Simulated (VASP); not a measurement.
# Pd (P6_3/mmc) in VASP: further runs

The runs below take Pd through single point, with PBE.

Program: VASP 6.6.1. These are calculated values, not measurements. Logs are shortened: lines on timing, memory, paths and dates and some standing lists are left out, and cuts for length are marked.

## Step 1: The cell of the first run

The structure is hexagonal, space group P6_3/mmc (No. 194). Conventional cell: a = 2.780 Å, b = 2.780 Å, c = 9.179 Å, α = 90.00°, β = 90.00°, γ = 120.00°. Pd (site symmetry -3m) has 12 Pd at 2.78 to 2.80 Å within 3.7 Å. Within 3.7 Å of Pd (site symmetry -6m2) lie 12 Pd at 2.78 to 2.80 Å.

This isn't the form of Pd at room conditions, which is fcc.

## Step 2: Single point, PBE

File INCAR:

```
  PREC = Accurate
  ENCUT = 520
  EDIFF = 1E-6
  ISMEAR = 0
  SIGMA = 0.15
  LREAL = False
  LASPH = True
  NELM = 60
  ALGO = Fast
  ISIF = 2
  LWAVE = False
  LCHARG = False
  GGA = PE
  NBANDS = 28
```

File KPOINTS:

```
regular mesh
0
Gamma
  18 18 6
```

File POSCAR:

```
Pd
1.0
    2.7797116547      0.0000000000      0.0000000000
   -1.3898558274      2.4073009082      0.0000000000
    0.0000000000      0.0000000000      9.1786947690
Pd
4
Direct
    0.0000000000      0.0000000000      0.0000000000
    0.3333333333      0.6666666667      0.2500000000
    0.0000000000      0.0000000000      0.5000000000
    0.6666666667      0.3333333333      0.7500000000
```

Potentials or basis: VASP PAW PBE potentials, release 64 (Pd).

On the command line:

```bash
> cat potpaw_PBE.64/Pd/POTCAR > POTCAR
> mpirun -np 1 vasp_std > vasp.out
```

OUTCAR:

```text
PREC = Accurate
   ENCUT = 520
   EDIFF = 1E-6
   ISMEAR = 0
   LREAL = False
   LASPH = True
   NELM = 60
   ISIF = 2
   GGA = PE

 ion  position               nearest neighbor table
   1  0.000  0.000  0.000-   2 2.80   4 2.80   4 2.80   2 2.80   4 2.80   2 2.80
   2  0.333  0.667  0.250-   1 2.80   3 2.80   1 2.80   3 2.80   1 2.80   3 2.80
   3  0.000  0.000  0.500-   2 2.80   4 2.80   4 2.80   2 2.80   4 2.80   2 2.80
   4  0.667  0.333  0.750-   1 2.80   3 2.80   1 2.80   3 2.80   1 2.80   3 2.80

  LATTYP: Found a hexagonal cell.
 ALAT       =     2.7797116547
 C/A-ratio  =     3.3020312569

  Lattice vectors:

 A1 = (   2.7797116547,   0.0000000000,   0.0000000000)
 A2 = (  -1.3898558274,   2.4073009082,   0.0000000000)
 A3 = (   0.0000000000,   0.0000000000,   9.1786947690)

Analysis of symmetry for initial positions (statically):
=====================================================================
 Subroutine PRICEL returns:
 Original cell was already a primitive cell.

 Routine SETGRP: Setting up the symmetry group for a
 hexagonal supercell.

 Subroutine GETGRP returns: Found 24 space group operations
 (whereof 12 operations were pure point group operations)
 out of a pool of 24 trial point group operations.

The static configuration has the point symmetry D_3d.
 The point group associated with its full space group is D_6h.

Analysis of symmetry for dynamics (positions and initial velocities):
=====================================================================
 Subroutine PRICEL returns:
 Original cell was already a primitive cell.

 Routine SETGRP: Setting up the symmetry group for a
 hexagonal supercell.

 Subroutine GETGRP returns: Found 24 space group operations
 (whereof 12 operations were pure point group operations)
 out of a pool of 24 trial point group operations.

The dynamic configuration has the point symmetry D_3d.
 The point group associated with its full space group is D_6h.

 Subroutine INISYM returns: Found 24 space group operations
 (whereof 12 operations are pure point group operations),
 and found     1 'primitive' translations

----------------------------------------------------------------------------------------

                                     Primitive cell

  volume of cell :      61.4202

  direct lattice vectors                    reciprocal lattice vectors
     2.779711655  0.000000000  0.000000000     0.359749544  0.207701496  0.000000000
    -1.389855827  2.407300908  0.000000000     0.000000000  0.415402992  0.000000000
     0.000000000  0.000000000  9.178694769     0.000000000  0.000000000  0.108947952

  length of vectors
     2.779711655  2.779711655  9.178694769     0.415402992  0.415402992  0.108947952

  position of ions in fractional coordinates (direct lattice)
     0.000000000  0.000000000  0.000000000
     0.333333333  0.666666667  0.250000000
     0.000000000  0.000000000  0.500000000
     0.666666667  0.333333333  0.750000000

  ion indices of the primitive-cell ions
   primitive index   ion index
                 1           1
                 2           2
                 3           3
                 4           4

----------------------------------------------------------------------------------------

 KPOINTS: regular mesh

Automatic generation of k-mesh.
 Grid dimensions read from file:
 generate k-points for:   18   18    6

 Generating k-lattice:

  Cartesian coordinates                     Fractional coordinates (reciprocal lattice)
     0.019986086  0.011538972  0.000000000     0.055555556 -0.000000000  0.000000000
     0.000000000  0.023077944  0.000000000     0.000000000  0.055555556  0.000000000
     0.000000000  0.000000000  0.018157992     0.000000000  0.000000000  0.166666667

  Length of vectors
     0.023077944  0.023077944  0.018157992

  Shift w.r.t. Gamma in fractional coordinates (k-lattice)
     0.000000000  0.000000000  0.000000000

 Subroutine IBZKPT returns following result:
 ===========================================

 Found    148 irreducible k-points:

 Following reciprocal coordinates:
            Coordinates               Weight
  0.000000  0.000000  0.000000      1.000000
  0.055556  0.000000  0.000000      6.000000
  0.111111  0.000000  0.000000      6.000000
  0.166667  0.000000  0.000000      6.000000
  0.222222  0.000000  0.000000      6.000000
  0.277778  0.000000  0.000000      6.000000
[... 16 lines left out ...]
  0.333333  0.111111  0.000000     12.000000
  0.388889  0.111111  0.000000     12.000000
 [... further k-points ...]
   k-points           NKPTS =    148   k-points in BZ     NKDIM =    148   number of bands    NBANDS=     28
   number of dos      NEDOS =    301   number of ions     NIONS =      4
   total plane-waves  NPLWV =  40320
   dimension x,y,z NGX =    24 NGY =   24 NGZ =   70
   dimension x,y,z NGXF=    48 NGYF=   48 NGZF=  140
   ions per type =               4
   NGX,Y,Z   is equivalent  to a cutoff of  14.35, 14.35, 12.68 a.u.
   NGXF,Y,Z  is equivalent  to a cutoff of  28.71, 28.71, 25.36 a.u.
 SYSTEM =  unknown system
   PREC   = accura    normal or accurate (medium, high low for compatibility)
   ISTART =      0    job   : 0-new  1-cont  2-samecut
   ICHARG =      2    charge: 1-file 2-atom 10-const
   ISPIN  =      1    spin polarized calculation?
   LNONCOLLINEAR =      F non collinear calculations
   LSORBIT =      F    spin-orbit coupling
   LASPH  =      T    aspherical Exc in radial PAW
   ENCUT  =  520.0 eV  38.22 Ry    6.18 a.u.   5.17  5.17 17.07*2*pi/ulx,y,z
   NELM   =     60;   NELMIN=  2; NELMDL= -5     # of ELM steps
   EDIFF  = 0.1E-05   stopping-criterion for ELM
   LREAL  =      F    real-space projection
[... 7 lines left out ...]
   TEBEG  =    0.0;   TEEND  =   0.0 temperature during run
   PSTRESS=    0.0 pullay stress
   NELECT =      40.0000    total number of electrons
   NUPDOWN=      -1.0000    fix difference up-down
   EMIN   =  10.00;   EMAX   =-10.00  energy-range for DOS
   EFERMI =   0.00;   METHOD = LEGACY
   ISMEAR =     0;   SIGMA  =   0.15  broadening in eV -4-tet -1-fermi 0-gaus
   EFERMI_NEDOS =   21; number of points for ismear=-14 and -15
   IALGO  =     68    algorithm
   IMIX   =      4    mixing-type and parameters
     AMIX     =   0.40;   BMIX     =  1.00
     AMIX_MAG =   1.60;   BMIX_MAG =  1.00
  volume/ion in A,a.u.               =      15.36       103.62
  Fermi-wavevector in a.u.,A,eV,Ry     =   1.419029  2.681575 27.397264  2.013642
  Thomas-Fermi vector in A             =   2.540092
   LORBIT       =      0    0 simple, 1 ext, 2 COOP (PROOUT), +10 PAW based schemes
   GGA     = PE    functional components
   LHFCALC =     F    Hartree Fock is set to
   AEXX    =    0.0000 exact exchange contribution
   IVDW    =     0    specifies the selected vdW correction
   LEPSILON=     F    determine dielectric tensor
   LRPA    =     F    only Hartree local field effects (RPA)
 non-spin polarized calculation
 RMM-DIIS sequential band-by-band and
 Gauss-broadening in eV      SIGMA  =   0.15
  energy-cutoff  :      520.00
  volume of cell :       61.42
 maximum number of plane-waves:      1669
 NGX is ok and might be reduce to    24

 number of electron      40.0000014 magnetization

 Free energy of the ion-electron system (eV)
  ---------------------------------------------------
  ext. energy  EPLUGINS =         0.00000000
  ---------------------------------------------------
  free energy    TOTEN  =       -20.87027325 eV

  energy without entropy =      -20.76124689  energy(sigma->0) =      -20.81576007

 E-fermi :   9.1351     XC(G=0): -12.9339

 val. band max:        9.1347534063   @ k =   0.3333   0.2222   0.3333
 cond. band min:       9.1351755201   @ k =   0.5000   0.0000   0.0000
 fundamental gap:      0.0004221138
 Fermi energy:         9.1351205858

 k-point     1 :       0.0000    0.0000    0.0000
  band No.  band energies     occupation
      1       2.2865      2.00000
      2       3.9015      2.00000
      3       3.9080      2.00000
      4       4.1250      2.00000
      5       6.4009      2.00000
      6       6.4027      2.00000
[... 20 lines left out ...]
     27      23.1425      0.00000
     28      26.0630      0.00000

 k-point     2 :       0.0556    0.0000    0.0000
  band No.  band energies     occupation
      1       2.3841      2.00000
      2       3.9904      2.00000
      3       3.9976      2.00000
      4       4.1959      2.00000
      5       6.2410      2.00000
      6       6.3612      2.00000
[... 20 lines left out ...]
     27      23.2027      0.00000
     28      26.1462      0.00000

 k-point     3 :       0.1111    0.0000    0.0000
  band No.  band energies     occupation
      1       2.6684      2.00000
      2       4.2368      2.00000
      3       4.2472      2.00000
      4       4.3944      2.00000
      5       5.9663      2.00000
      6       6.1554      2.00000
[... 20 lines left out ...]
     27      23.3774      0.00000
     28      25.9923      0.00000

 k-point     4 :       0.1667    0.0000    0.0000
  band No.  band energies     occupation
      1       3.1106      2.00000
      2       4.5368      2.00000
      3       4.5759      2.00000
      4       4.6888      2.00000
      5       5.6951      2.00000
      6       5.9119      2.00000
[... 578 lines left out ...]
     27      20.8570      0.00000
     28      21.0226      0.00000

 k-point    23 :       0.3333    0.1111    0.0000
  band No.  band energies     occupation
      1       4.4236      2.00000
      2       4.4359      2.00000
      3       4.6308      2.00000
      4       5.1359      2.00000
      5       5.2851      2.00000
      6       5.4704      2.00000
[... 20 lines left out ...]
     27      19.3617      0.00000
     28      19.6829      0.00000

 k-point    24 :       0.3889    0.1111    0.0000
  band No.  band energies     occupation
      1       4.3044      2.00000
      2       4.3481      2.00000
      3       4.5238      2.00000
      4       5.0439      2.00000
      5       5.1879      2.00000
      6       5.5026      2.00000
[... 20 lines left out ...]
     27      19.0816      0.00000
     28      19.6689      0.00000

 [... further k-points ...]

------------------------ aborting loop because EDIFF is reached ----------------------------------------

  FORCE on cell =-STRESS in cart. coord.  units (eV):
  Direction    XX          YY          ZZ          XY          YZ          ZX
  --------------------------------------------------------------------------------------
  -------------------------------------------------------------------------------------
  Total       -0.0250631     -0.0250631     -0.1075537      0.0000000      0.0000000     -0.0000000
  in kB       -0.6537830     -0.6537830     -2.8055934      0.0000000      0.0000000     -0.0000000
  external PRESSURE =      -1.3710531 kB  Pullay stress =       0.0000000 kB

 VOLUME and BASIS-vectors are now :
 -----------------------------------------------------------------------------
  energy-cutoff  :      520.00
  volume of cell :       61.42
      direct lattice vectors                 reciprocal lattice vectors
     2.779711655  0.000000000  0.000000000     0.359749544  0.207701496  0.000000000
    -1.389855827  2.407300908  0.000000000     0.000000000  0.415402992  0.000000000
     0.000000000  0.000000000  9.178694769     0.000000000  0.000000000  0.108947952

 POSITION                                       TOTAL-FORCE (eV/Angst)
 -----------------------------------------------------------------------------------
      0.00000      0.00000      0.00000         0.000000     -0.000000      0.000000
     -0.00000      1.60487      2.29467         0.000000      0.000000     -0.000000
      0.00000      0.00000      4.58935         0.000000     -0.000000      0.000000
      1.38986      0.80243      6.88402        -0.000000      0.000000      0.000000
 -----------------------------------------------------------------------------------
    total drift:                               -0.000000      0.000000      0.000000

  FREE ENERGIE OF THE ION-ELECTRON SYSTEM (eV)
  ---------------------------------------------------
  free  energy   TOTEN  =       -20.8702732484 eV

  energy  without entropy=      -20.7612468922  energy(sigma->0) =      -20.81576007
```

Wall time 4.1 min (1 thread of Intel Xeon Platinum 8488C (Sapphire Rapids), shared host); peak memory 0.32 GiB.

What came out:

| Property | Result |
| --- | --- |
| Free energy | -20.8703 eV |
| Pressure | -0.1 GPa |
| Band gap on the k mesh | zero (bands 20 and 21 overlap by 0.88 eV) |

Stress tensor (GPa, compression positive):
```
-0.07  0.00  0.00
 0.00 -0.07  0.00
 0.00  0.00 -0.28
```

Levels at points of the mesh, in eV from the Fermi level:
| k point | band 17 | band 18 | band 19 | band 20 | band 21 | band 22 | band 23 | band 24 |
| --- | --- | --- | --- | --- | --- | --- | --- | --- |
| (0.00, 0.00, 0.00) | -1.43 | -1.00 | -1.00 | -0.67 | -0.67 | -0.13 | -0.13 | 1.00 |
| (0.50, 0.00, 0.00) | 0.07 | 0.16 | 0.17 | 0.18 | 1.51 | 2.44 | 3.64 | 4.10 |
| (0.00, 0.00, 0.50) | -1.22 | -1.22 | -0.84 | -0.84 | -0.36 | -0.36 | -0.36 | -0.36 |
| (0.50, 0.00, 0.50) | 0.01 | 0.01 | 0.16 | 0.16 | 2.45 | 2.45 | 3.79 | 3.79 |

## Step 3: Single point, PBE

File INCAR:

```
PREC = Accurate ; ENCUT = 520
EDIFF = 1E-6 ; ISMEAR = 0
SIGMA = 0.15 ; LREAL = F
LASPH = T ; NELM = 80
ALGO = Fast ; ISIF = 2
LWAVE = F ; LCHARG = T
GGA = PE ; LELF = T
LVHAR = T ; NBANDS = 28
```

File KPOINTS:

```
Automatic mesh
0
Gamma
  24 24 6
```

POSCAR is that of step 2.

Potentials or basis: VASP PAW PBE potentials, release 64 (Pd).

On the command line:

```bash
> cat potpaw_PBE.64/Pd/POTCAR > POTCAR
> mpirun -np 1 vasp_std > vasp.out
```

It took 6.4 min on 1 thread of Intel Xeon Platinum 8488C (Sapphire Rapids), shared host; peak memory 0.42 GiB.

Results (log left out):

```
Free energy            : -20.8663 eV
Pressure               : -0.1 GPa
Band gap on the k mesh : zero (bands 20 and 21 overlap by 0.87 eV)
```

Stress tensor (GPa, compression positive):
```
-0.06  0.00  0.00
 0.00 -0.06  0.00
 0.00  0.00 -0.31
```

Levels at points of the mesh, in eV from the Fermi level:
| k point | band 18 | band 19 | band 20 | band 21 | band 22 | band 23 |
| --- | --- | --- | --- | --- | --- | --- |
| (0.00, 0.00, 0.00) | -1.00 | -1.00 | -0.67 | -0.67 | -0.13 | -0.13 |
| (0.50, 0.00, 0.00) | 0.15 | 0.17 | 0.19 | 1.51 | 2.44 | 3.64 |
| (0.00, 0.00, 0.50) | -1.22 | -0.83 | -0.83 | -0.36 | -0.36 | -0.36 |
| (0.50, 0.00, 0.50) | 0.01 | 0.16 | 0.16 | 2.45 | 2.45 | 3.79 |
